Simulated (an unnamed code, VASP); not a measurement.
**Pt: VASP beside the unnamed code**

The input INCAR:

```
ALGO = Fast
EDIFF = 1E-6
ENCUT = 520
ISIF = 2
ISMEAR = 0
LASPH = True
LCHARG = False
LREAL = False
LWAVE = False
NBANDS = 11
NELM = 60
PREC = Accurate
SIGMA = 0.15
```

KPOINTS

```
k-points
0
Gamma
  22 22 22
```

The input POSCAR:

```
Pt
1.0
   -1.6102853037      1.6102853037      1.6102853037
    1.6102853037     -1.6102853037      1.6102853037
    1.6102853037      1.6102853037     -1.6102853037
Pt
1
Direct
    0.0000000000      0.0000000000      0.0000000000
```

Input for the unnamed code:

```yaml
crystal:
  lattice:
    - [-1.6102853037, 1.6102853037, 1.6102853037]
    - [1.6102853037, -1.6102853037, 1.6102853037]
    - [1.6102853037, 1.6102853037, -1.6102853037]
  atoms:
    - { symbol: Pt, position: [0.0, 0.0, 0.0] }
basis:
  ecutwfc: 420
kpoints:
  mp_grid: { grid: [22, 22, 22] }
hamiltonian:
  xc: lda
  pseudopotentials: { kind: paw, paw: { folder: soft_1 } }
scf:
  occupations: { method: gaussian, width: 0.15 }
output:
  forces: true
  stress: true
  eigenvalues: true
```

Alike in both runs: task single point; functional LDA; k mesh 22 × 22 × 22; occupations gaussian, width 0.15 eV; no spin polarisation.

|  | VASP | unnamed code |
| --- | --- | --- |
| version | VASP 6.6.1 | unnamed code |
| potentials or method | VASP PAW LDA potentials, release 64 (Pt), cutoff 520 eV | scalar-relativistic, plane waves, PAW |
| valence electrons in the cell | 10 | 18 |

VASP gave:

* gap on the k mesh at the Fermi level (eV): none
* pressure (GPa): -24.1

Question: Estimate the unnamed code's values.

Answer: gap on the k mesh at the Fermi level (eV): none; pressure (GPa): -24.6.

LDA's correlation is that of Perdew and Zunger in VASP and of Perdew and Wang (1992) in the unnamed code. A gap of «none» marks a metal or a gap that the smearing closes. VASP's potentials hold 10 valence electrons a cell and the unnamed code's 18, so a difference there can come from the potentials and not from the codes.

Neither program's run includes spin-orbit coupling.

How long it took:

|  | VASP | unnamed code |
| --- | --- | --- |
| wall time | not given | 6.7 s |
| run on | 1 core | 1 thread |
| processor | Intel Xeon Platinum 8488C (Sapphire Rapids) | Arm Neoverse N1 |
| launch command | `mpirun -np 1 vasp_std > vasp.out` | `dft run input.yaml --threads 1 --pin off --max-ram 2048MiB --backend cpu --events-out ev --progress --plain --runs-dir out` |

Each run was timed once on a shared host, so it is rough. A run may also have computed things that aren't shown. The unnamed code was a development build.
